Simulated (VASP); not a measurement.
Input of a VASP 6.6.1 run:

Contents of INCAR:

```
SYSTEM = ZnO
  PREC = Accurate
  ENCUT = 520
  EDIFF = 1E-6
  ISMEAR = 0
  SIGMA = 0.05
  LREAL = .FALSE.
  LASPH = .TRUE.
  NELM = 120
  ALGO = Normal
  ISIF = 2
  LWAVE = .FALSE.
  LCHARG = .TRUE.
  LDIPOL = .TRUE.
  IDIPOL = 3
  DIPOL = 0.5 0.5 0.372
  GGA = PE
  IVDW = 12
  LELF = .TRUE.
  LVHAR = .TRUE.
  LVACPOTAV = .TRUE.
  NBANDS = 26
  GGA_COMPAT = .FALSE.
  NELMDL = -8
```

The input KPOINTS:

```
regular mesh
0
G
  11 11 1
  0 0 0
```

POSCAR

```
ZnO
1.0
    3.2718507611      0.0000000000      0.0000000000
   -1.6359253806      2.8335058765      0.0000000000
    0.0000000000      0.0000000000     17.5000000000
Zn O
2 2
Direct
    0.3333333333      0.6666666667      0.2571428571
    1.0000000000      0.0000000000      0.4868571429
    0.6666666667      0.3333333333      0.2571428571
    1.3333333333     -0.3333333333      0.4868571429
```

Potentials or basis: VASP PAW PBE potentials, release 64 (Zn, O).

Run with:

```bash
$ cat potpaw_PBE.64/Zn/POTCAR potpaw_PBE.64/O/POTCAR > POTCAR
$ mpirun -np 1 vasp_std > vasp.out
```

(1) Estimate the largest force.

(2) Predict the dispersion energy per atom.

(3) Predict the band gap on the k mesh.

## Answers

(1) 0.091 eV/Å.

(2) -0.107 eV.

(3) 1.31 eV.

The PBE+D3(BJ) single point behind this (4 atoms in its input) needed 1.9 min on one MPI rank of AMD EPYC 7R43 (Zen 3). The host was shared with other jobs.
